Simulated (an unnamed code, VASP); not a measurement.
## One calculation of LuGaN2, two programs

File INCAR:

```
SYSTEM = LuGaN2
  ALGO = Normal
  EDIFF = 1E-7
  ENCUT = 520
  GGA = PE
  ISIF = 2
  ISMEAR = 0
  LASPH = .TRUE.
  LCHARG = .TRUE.
  LELF = .TRUE.
  LREAL = .FALSE.
  LVHAR = .TRUE.
  LWAVE = .FALSE.
  NBANDS = 32
  NELM = 100
  PREC = Accurate
  SIGMA = 0.01
```

File KPOINTS:

```
k-points
0
G
  8 8 8
  0 0 0
```

The input POSCAR:

```
LuGaN2
1.0
    1.6254267666      0.9384405813      5.1011772201
   -1.6254267666      0.9384405813      5.1011772201
    0.0000000000     -1.8768811625      5.1011772201
Ga Lu N
1 1 2
Direct
    1.0000000000      0.0000000000      0.0000000000
    0.5000000000      0.5000000000      0.5000000000
    0.2558727250      0.2558727250      0.2558727250
    0.7441272750      0.7441272750      0.7441272750
```

Input for the unnamed code:

```yaml
crystal:
  lattice:
    - [1.6254267666, 0.9384405813, 5.1011772201]
    - [-1.6254267666, 0.9384405813, 5.1011772201]
    - [0.0, -1.8768811625, 5.1011772201]
  atoms:
    - { symbol: Ga, position: [1.0, 0.0, 0.0] }
    - { symbol: Lu, position: [0.5, 0.5, 0.5] }
    - { symbol: "N", position: [0.255872725, 0.255872725, 0.255872725] }
    - { symbol: "N", position: [0.744127275, 0.744127275, 0.744127275] }
kpoints:
  mp_grid: { grid: [8, 8, 8] }
hamiltonian:
  xc: pbe
scf:
  occupations: { method: fixed }
  n_extra_bands: 5
output:
  forces: true
  stress: true
  eigenvalues: true
```

Alike in both runs: task single point; functional PBE; k mesh 8 × 8 × 8; no spin polarisation.

|  | VASP | unnamed code |
| --- | --- | --- |
| version | VASP 6.6.1 | unnamed code |
| potentials or method | VASP PAW PBE potentials, release 64 (Ga_d, Lu, N) | plane waves, PAW |
| plane-wave cutoff (eV) | 520 | 420 |
| occupations | gaussian, width 0.01 eV | fixed |
| valence electrons in the cell | 48 | 48 |

The unnamed code gave:

- gap on the k mesh at the Fermi level (eV): 1.54
- pressure (GPa): 0.0
- traceless stress, the component that is largest in VASP (GPa): 0.00
- rms of the force components (eV/Å): 0.000

Question: What did VASP give for the same quantities?

Answer: gap on the k mesh at the Fermi level (eV): 1.55; pressure (GPa): 0.9; traceless stress, the component that is largest in VASP (GPa): -0.05; rms of the force components (eV/Å): 0.016.

Atom by atom the forces differ by 0.016 eV/Å (rms over components).

Neither program's run includes spin-orbit coupling.

Time and hardware:

- unnamed code: 2.2 s of wall time on 2 threads of an Arm Neoverse V2, started by `dft run input.yaml --threads 2 --pin off --max-ram 2764MiB --backend cpu --events-out ev --progress --plain --runs-dir out`.

Each time is that of a single run on a host shared with other jobs, which can slow it. A run may also have computed things that aren't shown. The unnamed code was a development build.
